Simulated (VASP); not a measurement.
# In3Ga2B3N8 (P1) in VASP: single point with PBE

Aim: the single point of In3Ga2B3N8 with PBE.

All numbers are computed with VASP 6.6.1; they aren't measurements. Logs are shortened: lines on timing, memory, paths and dates and some standing lists are left out, and cuts for length are marked.

**1. The cell of the first run**

The typed cell holds 16 atoms: a = 6.465 Å, b = 6.031 Å, c = 6.631 Å, α = 56.30°, β = 59.58°, γ = 67.09°.

**2. Single point, PBE**

File INCAR:

```
PREC = Accurate
ENCUT = 520
EDIFF = 1E-7
ISMEAR = 0
SIGMA = 0.1
LREAL = Auto
LASPH = True
NELM = 100
ALGO = Normal
ISIF = 2
LWAVE = False
LCHARG = False
GGA = PE
NBANDS = 71
ISYM = 0
```

File KPOINTS:

```
Automatic mesh
0
Gamma
  3 3 3
```

File POSCAR:

```
In3Ga2B3N8
1.0
   -4.1796518052      4.9252483044     -0.2653336187
   -3.8477042586      0.0666139278      4.6435259882
    0.0033808757      4.6632955613      4.7135207917
B N Ga In
3 8 2 3
Direct
    1.0241853875      0.0171091830      0.0611551960
    0.9051977041      0.0184671577      0.5061973262
    0.4365342598      0.5528045220      0.5005007929
    0.9157174213      0.8877374048      0.3589464092
    0.4534312102      0.8317432075      0.3349396480
    0.9668963517      0.2829327745      0.3870999974
    0.7871981839      0.8577974253      0.7969774971
    0.3835927872      0.4106387958      0.4089087874
    0.2640845831      0.8894194333      0.9361147519
    0.9086257384      0.2795464516      0.9099639979
    0.4192144487      0.4223884021      0.7838446667
    0.4845646311      0.0288464435     -0.0213476861
    1.0228005762      0.4593788774      0.5218348844
    0.0262083545      0.5361866293     -0.0142028536
    0.5458866837      0.5168378072      0.9936207560
    0.4818297847      0.9948008021      0.5195861723
```

Potentials or basis: VASP PAW PBE potentials, release 64 (B, N, Ga_d, In_d).

On the command line:

```
$ cat potpaw_PBE.64/B/POTCAR potpaw_PBE.64/N/POTCAR potpaw_PBE.64/Ga_d/POTCAR potpaw_PBE.64/In_d/POTCAR > POTCAR
$ mpirun -np 1 vasp_std > vasp.out
```

OUTCAR:

```text
PREC = Accurate
   ENCUT = 520
   EDIFF = 1E-7
   ISMEAR = 0
   LREAL = Auto
   LASPH = True
   NELM = 100
   ISIF = 2
   GGA = PE
   ISYM = 0

 ion  position               nearest neighbor table
   1  0.024  0.017  0.061-  10 1.46   9 1.47   4 1.52  14 2.89
   2  0.905  0.018  0.506-   6 1.45   7 1.50   4 1.52  16 2.75  14 3.08
   3  0.437  0.553  0.501-   5 1.42   8 1.50  11 1.54  16 2.87  14 2.93
   4  0.916  0.888  0.359-   1 1.52   2 1.52  13 2.14  16 2.40
   5  0.453  0.832  0.335-   3 1.42  12 1.90  16 2.05
   6  0.967  0.283  0.387-   2 1.45  13 1.93  14 2.12
   7  0.787  0.858  0.797-   2 1.50  12 1.94  14 2.16  15 2.41
   8  0.384  0.411  0.409-   3 1.50  13 2.01  16 2.10  15 2.18
   9  0.264  0.889  0.936-   1 1.47  12 2.10  16 2.20  15 2.25  14 2.88
  10  0.909  0.280  0.910-   1 1.46  13 1.99  15 2.19  14 2.32
  11  0.419  0.422  0.784-   3 1.54  12 1.96  14 2.22  15 2.31
  12  0.485  0.029  0.979-   5 1.90   7 1.94  11 1.96   9 2.10  15 2.91  16 3.17  15 3.18  14 3.33
                            16 3.47
  13  0.023  0.459  0.522-   6 1.93  10 1.99   8 2.01   4 2.14  15 3.16  16 3.19  14 3.31  14 3.37
                            15 3.38
  14  0.026  0.536  0.986-   6 2.12   7 2.16  11 2.22  10 2.32   9 2.88   1 2.89   3 2.93   2 3.08
                            15 3.13  13 3.31  12 3.33  15 3.34  13 3.37  16 3.68
  15  0.546  0.517  0.994-   8 2.18  10 2.19   9 2.25  11 2.31   7 2.41  12 2.91  16 2.95  16 3.10
                            14 3.13  13 3.16  12 3.18  14 3.34  13 3.38
  16  0.482  0.995  0.520-   5 2.05   8 2.10   9 2.20   4 2.40   2 2.75   3 2.87  15 2.95  15 3.10
                            12 3.17  13 3.19  12 3.47  14 3.68

IMPORTANT INFORMATION: All symmetrisations will be switched off!
NOSYMM: (Re-)initialisation of all symmetry stuff for point group C_1.

----------------------------------------------------------------------------------------

                                     Primitive cell

  volume of cell :     183.3581

  direct lattice vectors                    reciprocal lattice vectors
    -4.179651805  4.925248304 -0.265333619    -0.116385083  0.098997170 -0.097858819
    -3.847704259  0.066613928  4.643525988    -0.133359743 -0.107439913  0.106390735
     0.003380876  4.663295561  4.713520792     0.124827827  0.111417204  0.101836110

  length of vectors
     6.465134337  6.030887089  6.630506404     0.181444966  0.201611370  0.195873359

  position of ions in fractional coordinates (direct lattice)
     0.024185387  0.017109183  0.061155196
     0.905197704  0.018467158  0.506197326
     0.436534260  0.552804522  0.500500793
     0.915717421  0.887737405  0.358946409
     0.453431210  0.831743207  0.334939648
     0.966896352  0.282932774  0.387099997
[... 8 lines left out ...]
     0.545886684  0.516837807  0.993620756
     0.481829785  0.994800802  0.519586172

  ion indices of the primitive-cell ions
   primitive index   ion index
                 1           1
                 2           2
                 3           3
                 4           4
                 5           5
                 6           6
[... 8 lines left out ...]
                15          15
                16          16

----------------------------------------------------------------------------------------

 KPOINTS: Automatic mesh

Automatic generation of k-mesh.
 Grid dimensions read from file:
 generate k-points for:    3    3    3

 Generating k-lattice:

  Cartesian coordinates                     Fractional coordinates (reciprocal lattice)
    -0.038795028  0.032999057 -0.032619606     0.333333333  0.000000000  0.000000000
    -0.044453248 -0.035813304  0.035463578     0.000000000  0.333333333 -0.000000000
     0.041609276  0.037139068  0.033945370    -0.000000000 -0.000000000  0.333333333

  Length of vectors
     0.060481655  0.067203790  0.065291120

  Shift w.r.t. Gamma in fractional coordinates (k-lattice)
     0.000000000  0.000000000  0.000000000

 Subroutine IBZKPT returns following result:
 ===========================================

 Found     14 irreducible k-points:

 Following reciprocal coordinates:
            Coordinates               Weight
  0.000000  0.000000  0.000000      1.000000
  0.333333 -0.000000  0.000000      2.000000
  0.000000  0.333333 -0.000000      2.000000
  0.333333  0.333333 -0.000000      2.000000
 -0.333333  0.333333 -0.000000      2.000000
 -0.000000 -0.000000  0.333333      2.000000
  0.333333  0.000000  0.333333      2.000000
 -0.333333 -0.000000  0.333333      2.000000
  0.000000  0.333333  0.333333      2.000000
  0.333333  0.333333  0.333333      2.000000
 -0.333333  0.333333  0.333333      2.000000
 -0.000000 -0.333333  0.333333      2.000000
  0.333333 -0.333333  0.333333      2.000000
 -0.333333 -0.333333  0.333333      2.000000
   k-points           NKPTS =     14   k-points in BZ     NKDIM =     14   number of bands    NBANDS=     71
   number of dos      NEDOS =    301   number of ions     NIONS =     16
   total plane-waves  NPLWV = 115200
   dimension x,y,z NGX =    48 NGY =   48 NGZ =   50
   dimension x,y,z NGXF=    96 NGYF=   96 NGZF=  100
   ions per type =               3   8   2   3
   NGX,Y,Z   is equivalent  to a cutoff of  12.34, 13.23, 12.54 a.u.
   NGXF,Y,Z  is equivalent  to a cutoff of  24.69, 26.46, 25.07 a.u.
 SYSTEM =  unknown system
   PREC   = accura    normal or accurate (medium, high low for compatibility)
   ISTART =      0    job   : 0-new  1-cont  2-samecut
   ICHARG =      2    charge: 1-file 2-atom 10-const
   ISPIN  =      1    spin polarized calculation?
   LNONCOLLINEAR =      F non collinear calculations
   LSORBIT =      F    spin-orbit coupling
   LASPH  =      T    aspherical Exc in radial PAW
   ENCUT  =  520.0 eV  38.22 Ry    6.18 a.u.  12.02 11.21 12.33*2*pi/ulx,y,z
   NELM   =    100;   NELMIN=  2; NELMDL= -5     # of ELM steps
   EDIFF  = 0.1E-06   stopping-criterion for ELM
   LREAL  =      T    real-space projection
   EDIFFG = 0.1E-05   stopping-criterion for IOM
   NSW    =      0    number of steps for IOM
   IBRION =     -1    ionic relax: 0-MD 1-quasi-New 2-CG
   NFREE  =      0    steps in history (QN), initial steepest desc. (CG)
   ISIF   =      2    stress and relaxation
   ISYM   =      0    0-nonsym 1-usesym 2-fastsym
   POTIM  = 0.5000    time-step for ionic-motion
   TEBEG  =    0.0;   TEEND  =   0.0 temperature during run
   PSTRESS=    0.0 pullay stress
   NELECT =     114.0000    total number of electrons
   NUPDOWN=      -1.0000    fix difference up-down
   EMIN   =  10.00;   EMAX   =-10.00  energy-range for DOS
   EFERMI =   0.00;   METHOD = LEGACY
   ISMEAR =     0;   SIGMA  =   0.10  broadening in eV -4-tet -1-fermi 0-gaus
   EFERMI_NEDOS =   21; number of points for ismear=-14 and -15
   IALGO  =     38    algorithm
   IMIX   =      4    mixing-type and parameters
     AMIX     =   0.40;   BMIX     =  1.00
     AMIX_MAG =   1.60;   BMIX_MAG =  1.00
  volume/ion in A,a.u.               =      11.46        77.34
  Fermi-wavevector in a.u.,A,eV,Ry     =   1.397257  2.640434 26.563038  1.952328
  Thomas-Fermi vector in A             =   2.520531
   LORBIT       =      0    0 simple, 1 ext, 2 COOP (PROOUT), +10 PAW based schemes
   GGA     = PE    functional components
   LHFCALC =     F    Hartree Fock is set to
   AEXX    =    0.0000 exact exchange contribution
   IVDW    =     0    specifies the selected vdW correction
   LEPSILON=     F    determine dielectric tensor
   LRPA    =     F    only Hartree local field effects (RPA)
 non-spin polarized calculation
 Gauss-broadening in eV      SIGMA  =   0.10
  energy-cutoff  :      520.00
  volume of cell :      183.36
 maximum number of plane-waves:      4947
   NGX = 25   NGY = 23   NGZ = 25

 number of electron     114.0000009 magnetization

 Free energy of the ion-electron system (eV)
  ---------------------------------------------------
  ext. energy  EPLUGINS =         0.00000000
  ---------------------------------------------------
  free energy    TOTEN  =      -103.87611456 eV

  energy without entropy =     -103.87611456  energy(sigma->0) =     -103.87611456

 E-fermi :   6.4080     XC(G=0): -11.1679

 val. band max:        5.9156499709   @ k =   0.0000   0.3333   0.3333
 cond. band min:       7.1362673946   @ k =   0.0000   0.0000   0.0000
 fundamental gap:      1.2206174237
 Fermi energy:         6.4079897357

 k-point     1 :       0.0000    0.0000    0.0000
  band No.  band energies     occupation
      1     -10.6774      2.00000
      2     -10.1201      2.00000
      3      -9.6864      2.00000
      4      -9.2985      2.00000
      5      -9.0177      2.00000
      6      -8.8856      2.00000
[... 61 lines left out ...]
     68      12.7126      0.00000
     69      13.1207      0.00000

 k-point     2 :       0.3333   -0.0000    0.0000
  band No.  band energies     occupation
      1     -10.4919      2.00000
      2     -10.1686      2.00000
      3      -9.6392      2.00000
      4      -9.3006      2.00000
      5      -9.1030      2.00000
      6      -9.0189      2.00000
[... 61 lines left out ...]
     68      12.3950      0.00000
     69      12.5818      0.00000

 k-point     3 :       0.0000    0.3333   -0.0000
  band No.  band energies     occupation
      1     -10.4125      2.00000
      2     -10.0552      2.00000
      3      -9.5723      2.00000
      4      -9.3033      2.00000
      5      -9.1525      2.00000
      6      -9.0611      2.00000
[... 781 lines left out ...]
     68      12.4898      0.00000
     69      12.7652      0.00000

 k-point    14 :      -0.3333   -0.3333    0.3333
  band No.  band energies     occupation
      1     -10.2806      2.00000
      2     -10.0525      2.00000
      3      -9.7035      2.00000
      4      -9.2926      2.00000
      5      -9.1267      2.00000
      6      -9.0142      2.00000
[... 61 lines left out ...]
     68      12.7402      0.00000
     69      13.1499      0.00000
 [bands above 69 left out]

------------------------ aborting loop because EDIFF is reached ----------------------------------------

  FORCE on cell =-STRESS in cart. coord.  units (eV):
  Direction    XX          YY          ZZ          XY          YZ          ZX
  --------------------------------------------------------------------------------------
  -------------------------------------------------------------------------------------
  Total        0.0088886      0.1586863      0.2206387      0.0057057     -0.0014661      0.0421309
  in kB        0.0776687      1.3865955      1.9279343      0.0498560     -0.0128110      0.3681388
  external PRESSURE =       1.1307328 kB  Pullay stress =       0.0000000 kB

 VOLUME and BASIS-vectors are now :
 -----------------------------------------------------------------------------
  energy-cutoff  :      520.00
  volume of cell :      183.36
      direct lattice vectors                 reciprocal lattice vectors
    -4.179651805  4.925248304 -0.265333619    -0.116385083  0.098997170 -0.097858819
    -3.847704259  0.066613928  4.643525988    -0.133359743 -0.107439913  0.106390735
     0.003380876  4.663295561  4.713520792     0.124827827  0.111417204  0.101836110

 POSITION                                       TOTAL-FORCE (eV/Angst)
 -----------------------------------------------------------------------------------
     -0.16671      0.40544      0.36129        -0.000392     -0.027547      0.003794
     -3.85276      6.82010      2.23154        -0.011471      0.008795      0.011423
     -3.94990      4.52085      4.81026        -0.016221     -0.002982     -0.015106
     -7.24192      6.24314      5.57116         0.008843      0.027620     -0.017779
     -5.09435      3.85059      5.32066        -0.015752     -0.016092      0.000108
     -5.12862      6.58621      2.88186         0.003413      0.004839     -0.001076
[... 8 lines left out ...]
     -4.26690      7.35660      6.93856         0.002126      0.010021     -0.001631
     -5.83982      4.86238      6.94062         0.000426     -0.019613      0.007000
 -----------------------------------------------------------------------------------
    total drift:                                0.007670     -0.002885      0.008401

  FREE ENERGIE OF THE ION-ELECTRON SYSTEM (eV)
  ---------------------------------------------------
  free  energy   TOTEN  =      -103.8761145608 eV

  energy  without entropy=     -103.8761145608  energy(sigma->0) =     -103.87611456
```

Wall time 4.8 min (1 thread of AMD EPYC 9R45 (Zen 5), shared host); peak memory 0.36 GiB.

Results:

```yaml
Free_energy: -103.8761 eV
Pressure: 0.1 GPa
Largest_force: 0.034 eV/Å
Band_gap_on_the_k_mesh: 1.22 eV (least direct gap 1.32 eV)
```

Forces on the atoms (eV/Å):
```
B    0.000 -0.028  0.004
B   -0.011  0.009  0.011
B   -0.016 -0.003 -0.015
N    0.009  0.028 -0.018
N   -0.016 -0.016  0.000
N    0.003  0.005 -0.001
N   -0.006 -0.013 -0.001
N    0.000  0.001  0.016
N    0.017 -0.005  0.003
N    0.012  0.005 -0.003
N   -0.006  0.015 -0.009
Ga   0.003  0.026  0.011
Ga   0.005 -0.004 -0.010
In   0.003 -0.010  0.008
In   0.002  0.010 -0.002
In   0.000 -0.020  0.007
```

Levels at points of the mesh, in eV from the valence-band top:
```csv
k point,band 55,band 56,band 57,band 58,band 59,band 60
"(0.00, 0.00, 0.00)",-0.68,-0.25,-0.10,1.22,2.76,3.53
```

Caveat: the k points lie up to 0.42 Å⁻¹ apart; spin-orbit coupling is left out, which moves the levels of the heavy elements. A k mesh can miss the band edges.
